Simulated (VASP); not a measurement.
# CsPbCl3 (P4/mmm) in VASP: single point with r2SCAN

Aim: the single point of CsPbCl3 with r2SCAN.

All numbers are computed with VASP 6.6.1; they aren't measurements. Logs are shortened: lines on timing, memory, paths and dates and some standing lists are left out, and cuts for length are marked.

## (1) The cell of the first run

Symmetry: P4/mmm, No. 123, tetragonal system. The conventional cell has a = 5.676 Å, b = 5.676 Å, c = 6.016 Å, α = 90.00°, β = 90.00°, γ = 90.00°. Within 5.3 Å of Cs (site symmetry 4/mmm) lie 12 Cl at 4.01 to 4.14 Å and 8 Pb at 5.02 Å. Within 3.7 Å of Pb (site symmetry 4/mmm) lie 6 Cl at 2.84 to 3.01 Å. Within 3.7 Å of Cl (site symmetry mmm) lie 2 Pb at 2.84 Å. Within 4.2 Å of Cl (site symmetry 4/mmm) lie 2 Pb at 3.01 Å and 4 Cs at 4.01 Å and 8 Cl at 4.14 Å.

## (2) Single point, r2SCAN (strain along c alone, the other axes held: +6.0 %)

POSCAR reads:

```
CsPbCl3
1.0
    5.6758069162      0.0000000000      0.0000000000
    0.0000000000      5.6758069162      0.0000000000
    0.0000000000      0.0000000000      6.0163553311
Cs Pb Cl
1 1 3
Direct
    0.0000000000      0.0000000000      0.0000000000
    0.5000000000      0.5000000000      0.5000000000
    0.0000000000      0.5000000000      0.5000000000
    0.5000000000      0.0000000000      0.5000000000
    0.5000000000      0.5000000000      0.0000000000
```

INCAR.step1 reads:

```
SYSTEM = CsPbCl3
PREC = Accurate
ENCUT = 520
ISMEAR = 0
SIGMA = 0.02
LREAL = .False.
LASPH = .True.
NELM = 100
NBANDS = 30
GGA = PE
ALGO = Normal
EDIFF = 1E-4
LWAVE = .True.
LCHARG = .False.
```

INCAR.step2 reads:

```
SYSTEM = CsPbCl3
PREC = Accurate
ENCUT = 520
EDIFF = 1E-7
ISMEAR = 0
SIGMA = 0.02
LREAL = .False.
LASPH = .True.
NELM = 100
ALGO = Normal
ISIF = 2
LWAVE = .False.
LCHARG = .False.
METAGGA = R2SCAN
LMIXTAU = .True.
NBANDS = 30
ISTART = 1
```

KPOINTS reads:

```
Automatic mesh
0
Gamma
  6 6 6
  0 0 0
```

Potentials or basis: VASP PAW PBE potentials, release 64 (Cs_sv, Pb_d, Cl).

Launch:

```console
cat potpaw_PBE.64/Cs_sv/POTCAR potpaw_PBE.64/Pb_d/POTCAR potpaw_PBE.64/Cl/POTCAR > POTCAR
cp INCAR.step1 INCAR
mpirun -np 1 vasp_std > vasp.out
cp INCAR.step2 INCAR
mpirun -np 1 vasp_std > vasp.out
```

OUTCAR:

```text
SYSTEM = CsPbCl3
   PREC = Accurate
   ENCUT = 520
   EDIFF = 1E-7
   ISMEAR = 0
   LREAL = .False.
   LASPH = .True.
   NELM = 100
   ISIF = 2
   METAGGA = R2SCAN
   ISTART = 1

 ion  position               nearest neighbor table
   1  0.000  0.000  0.000-
   2  0.500  0.500  0.500-   3 2.84   4 2.84   4 2.84   3 2.84   5 3.01   5 3.01
   3  0.000  0.500  0.500-   2 2.84   2 2.84
   4  0.500  0.000  0.500-   2 2.84   2 2.84
   5  0.500  0.500  0.000-   2 3.01   2 3.01

  LATTYP: Found a simple tetragonal cell.
 ALAT       =     5.6758069162
 C/A-ratio  =     1.0600000000

  Lattice vectors:

 A1 = (   5.6758069162,   0.0000000000,   0.0000000000)
 A2 = (   0.0000000000,   5.6758069162,   0.0000000000)
 A3 = (   0.0000000000,   0.0000000000,   6.0163553311)

Analysis of symmetry for initial positions (statically):
=====================================================================
 Subroutine PRICEL returns:
 Original cell was already a primitive cell.

 Routine SETGRP: Setting up the symmetry group for a
 simple tetragonal supercell.

 Subroutine GETGRP returns: Found 16 space group operations
 (whereof 16 operations were pure point group operations)
 out of a pool of 16 trial point group operations.

The static configuration has the point symmetry D_4h.

Analysis of symmetry for dynamics (positions and initial velocities):
=====================================================================
 Subroutine PRICEL returns:
 Original cell was already a primitive cell.

 Routine SETGRP: Setting up the symmetry group for a
 simple tetragonal supercell.

 Subroutine GETGRP returns: Found 16 space group operations
 (whereof 16 operations were pure point group operations)
 out of a pool of 16 trial point group operations.

The dynamic configuration has the point symmetry D_4h.

 Subroutine INISYM returns: Found 16 space group operations
 (whereof 16 operations are pure point group operations),
 and found     1 'primitive' translations

----------------------------------------------------------------------------------------

                                     Primitive cell

  volume of cell :     193.8156

  direct lattice vectors                    reciprocal lattice vectors
     5.675806916  0.000000000  0.000000000     0.176186402  0.000000000  0.000000000
     0.000000000  5.675806916  0.000000000     0.000000000  0.176186402  0.000000000
     0.000000000  0.000000000  6.016355331     0.000000000  0.000000000  0.166213587

  length of vectors
     5.675806916  5.675806916  6.016355331     0.176186402  0.176186402  0.166213587

  position of ions in fractional coordinates (direct lattice)
     0.000000000  0.000000000  0.000000000
     0.500000000  0.500000000  0.500000000
     0.000000000  0.500000000  0.500000000
     0.500000000  0.000000000  0.500000000
     0.500000000  0.500000000  0.000000000

  ion indices of the primitive-cell ions
   primitive index   ion index
                 1           1
                 2           2
                 3           3
                 4           4
                 5           5

----------------------------------------------------------------------------------------

 KPOINTS: Automatic mesh

Automatic generation of k-mesh.
 Grid dimensions read from file:
 generate k-points for:    6    6    6

 Generating k-lattice:

  Cartesian coordinates                     Fractional coordinates (reciprocal lattice)
     0.029364400  0.000000000  0.000000000     0.166666667  0.000000000  0.000000000
     0.000000000  0.029364400  0.000000000     0.000000000  0.166666667  0.000000000
     0.000000000  0.000000000  0.027702264     0.000000000  0.000000000  0.166666667

  Length of vectors
     0.029364400  0.029364400  0.027702264

  Shift w.r.t. Gamma in fractional coordinates (k-lattice)
     0.000000000  0.000000000  0.000000000

 Subroutine IBZKPT returns following result:
 ===========================================

 Found     40 irreducible k-points:

 Following reciprocal coordinates:
            Coordinates               Weight
  0.000000  0.000000  0.000000      1.000000
  0.166667  0.000000  0.000000      4.000000
  0.333333  0.000000  0.000000      4.000000
  0.500000  0.000000  0.000000      2.000000
  0.166667  0.166667  0.000000      4.000000
  0.333333  0.166667  0.000000      8.000000
[... 16 lines left out ...]
  0.333333  0.000000  0.333333      8.000000
  0.500000  0.000000  0.333333      4.000000
 [... further k-points ...]
   k-points           NKPTS =     40   k-points in BZ     NKDIM =     40   number of bands    NBANDS=     30
   number of dos      NEDOS =    301   number of ions     NIONS =      5
   total plane-waves  NPLWV =  84672
   dimension x,y,z NGX =    42 NGY =   42 NGZ =   48
   dimension x,y,z NGXF=    84 NGYF=   84 NGZF=   96
   ions per type =               1   1   3
   NGX,Y,Z   is equivalent  to a cutoff of  12.30, 12.30, 13.26 a.u.
   NGXF,Y,Z  is equivalent  to a cutoff of  24.60, 24.60, 26.53 a.u.
 SYSTEM =  CsPbCl3
   PREC   = accura    normal or accurate (medium, high low for compatibility)
   ISTART =      1    job   : 0-new  1-cont  2-samecut
   ICHARG =      0    charge: 1-file 2-atom 10-const
   ISPIN  =      1    spin polarized calculation?
   LNONCOLLINEAR =      F non collinear calculations
   LSORBIT =      F    spin-orbit coupling
   LASPH  =      T    aspherical Exc in radial PAW
   ENCUT  =  520.0 eV  38.22 Ry    6.18 a.u.  10.55 10.55 11.19*2*pi/ulx,y,z
   NELM   =    100;   NELMIN=  2; NELMDL=  0     # of ELM steps
   EDIFF  = 0.1E-06   stopping-criterion for ELM
   LREAL  =      F    real-space projection
   EDIFFG = 0.1E-05   stopping-criterion for IOM
   NSW    =      0    number of steps for IOM
   IBRION =     -1    ionic relax: 0-MD 1-quasi-New 2-CG
   NFREE  =      0    steps in history (QN), initial steepest desc. (CG)
   ISIF   =      2    stress and relaxation
   ISYM   =      2    0-nonsym 1-usesym 2-fastsym
   POTIM  = 0.5000    time-step for ionic-motion
   TEBEG  =    0.0;   TEEND  =   0.0 temperature during run
   PSTRESS=    0.0 pullay stress
   NELECT =      44.0000    total number of electrons
   NUPDOWN=      -1.0000    fix difference up-down
   EMIN   =  10.00;   EMAX   =-10.00  energy-range for DOS
   EFERMI =   0.00;   METHOD = LEGACY
   ISMEAR =     0;   SIGMA  =   0.02  broadening in eV -4-tet -1-fermi 0-gaus
   EFERMI_NEDOS =   21; number of points for ismear=-14 and -15
   IALGO  =     38    algorithm
   IMIX   =      4    mixing-type and parameters
     AMIX     =   0.40;   BMIX     =  1.00
     AMIX_MAG =   1.60;   BMIX_MAG =  1.00
  volume/ion in A,a.u.               =      38.76       261.59
  Fermi-wavevector in a.u.,A,eV,Ry     =   0.998687  1.887245 13.570126  0.997376
  Thomas-Fermi vector in A             =   2.130927
   LORBIT       =      0    0 simple, 1 ext, 2 COOP (PROOUT), +10 PAW based schemes
   METAGGA = R2SCAN    functional components
   LHFCALC =     F    Hartree Fock is set to
   AEXX    =    0.0000 exact exchange contribution
   IVDW    =     0    specifies the selected vdW correction
   LEPSILON=     F    determine dielectric tensor
   LRPA    =     F    only Hartree local field effects (RPA)
 non-spin polarized calculation
 Gauss-broadening in eV      SIGMA  =   0.02
  energy-cutoff  :      520.00
  volume of cell :      193.82
 maximum number of plane-waves:      5260
   NGX = 21   NGY = 21   NGZ = 23

 number of electron      44.0000016 magnetization

 Free energy of the ion-electron system (eV)
  ---------------------------------------------------
  ext. energy  EPLUGINS =         0.00000000
  ---------------------------------------------------
  free energy    TOTEN  =      -108.09361341 eV

  energy without entropy =     -108.09361341  energy(sigma->0) =     -108.09361341

 E-fermi :   0.5374     XC(G=0):  -7.8125

 val. band max:        0.4379459550   @ k =   0.5000   0.5000   0.5000
 cond. band min:       2.8554040300   @ k =   0.5000   0.5000   0.5000
 fundamental gap:      2.4174580750
 Fermi energy:         0.5374442513

 k-point     1 :       0.0000    0.0000    0.0000
  band No.  band energies     occupation
      1     -21.1227      2.00000
      2     -16.6214      2.00000
      3     -16.5654      2.00000
      4     -16.4363      2.00000
      5     -16.4363      2.00000
      6     -16.4138      2.00000
[... 22 lines left out ...]
     29       6.8207      0.00000
     30       7.1964      0.00000

 k-point     2 :       0.1667    0.0000    0.0000
  band No.  band energies     occupation
      1     -21.1223      2.00000
      2     -16.6069      2.00000
      3     -16.5560      2.00000
      4     -16.4366      2.00000
      5     -16.4363      2.00000
      6     -16.4141      2.00000
[... 22 lines left out ...]
     29       6.7198      0.00000
     30       6.9580      0.00000

 k-point     3 :       0.3333    0.0000    0.0000
  band No.  band energies     occupation
      1     -21.1215      2.00000
      2     -16.5923      2.00000
      3     -16.5210      2.00000
      4     -16.4372      2.00000
      5     -16.4362      2.00000
      6     -16.4147      2.00000
[... 22 lines left out ...]
     29       6.9502      0.00000
     30       7.5378      0.00000

 k-point     4 :       0.5000    0.0000    0.0000
  band No.  band energies     occupation
      1     -21.1211      2.00000
      2     -16.5894      2.00000
      3     -16.4984      2.00000
      4     -16.4375      2.00000
      5     -16.4362      2.00000
      6     -16.4150      2.00000
[... 616 lines left out ...]
     29       7.2008      0.00000
     30       7.6500      0.00000

 k-point    23 :       0.3333    0.0000    0.3333
  band No.  band energies     occupation
      1     -21.1210      2.00000
      2     -16.5865      2.00000
      3     -16.4987      2.00000
      4     -16.4375      2.00000
      5     -16.4366      2.00000
      6     -16.4147      2.00000
[... 22 lines left out ...]
     29       7.3823      0.00000
     30       7.4628      0.00000

 k-point    24 :       0.5000    0.0000    0.3333
  band No.  band energies     occupation
      1     -21.1206      2.00000
      2     -16.5813      2.00000
      3     -16.4775      2.00000
      4     -16.4378      2.00000
      5     -16.4366      2.00000
      6     -16.4150      2.00000
[... 22 lines left out ...]
     29       7.4795      0.00000
     30       7.7355      0.00000

 [... further k-points ...]

------------------------ aborting loop because EDIFF is reached ----------------------------------------

  FORCE on cell =-STRESS in cart. coord.  units (eV):
  Direction    XX          YY          ZZ          XY          YZ          ZX
  --------------------------------------------------------------------------------------
  -------------------------------------------------------------------------------------
  Total       -0.6095143     -0.6095143     -3.0204153      0.0000000      0.0000000      0.0000000
  in kB       -5.0385525     -5.0385525    -24.9682752      0.0000000      0.0000000      0.0000000
  external PRESSURE =     -11.6817934 kB  Pullay stress =       0.0000000 kB

 VOLUME and BASIS-vectors are now :
 -----------------------------------------------------------------------------
  energy-cutoff  :      520.00
  volume of cell :      193.82
      direct lattice vectors                 reciprocal lattice vectors
     5.675806916  0.000000000  0.000000000     0.176186402  0.000000000  0.000000000
     0.000000000  5.675806916  0.000000000     0.000000000  0.176186402  0.000000000
     0.000000000  0.000000000  6.016355331     0.000000000  0.000000000  0.166213587

 POSITION                                       TOTAL-FORCE (eV/Angst)
 -----------------------------------------------------------------------------------
      0.00000      0.00000      0.00000         0.000000      0.000000      0.000000
      2.83790      2.83790      3.00818         0.000000      0.000000      0.000000
      0.00000      2.83790      3.00818         0.000000      0.000000      0.000000
      2.83790      0.00000      3.00818         0.000000      0.000000      0.000000
      2.83790      2.83790      0.00000         0.000000      0.000000      0.000000
 -----------------------------------------------------------------------------------
    total drift:                                0.000000     -0.000000     -0.000000

  FREE ENERGIE OF THE ION-ELECTRON SYSTEM (eV)
  ---------------------------------------------------
  free  energy   TOTEN  =      -108.0936134127 eV

  energy  without entropy=     -108.0936134127  energy(sigma->0) =     -108.09361341
```

Wall time 13 min (1 thread of Intel Xeon 8481C, shared host); peak memory 0.46 GiB.

What came out:

- Free energy: -108.0936 eV
- Pressure: -1.2 GPa
- Band gap on the k mesh: 2.42 eV

Caveat: the cell differs from its parent crystal (strain along c alone, the other axes held: +6.0 %); the PAW data sets were made with another functional, which shifts forces and pressure a little; spin-orbit coupling is left out, which moves the levels of the heavy elements.
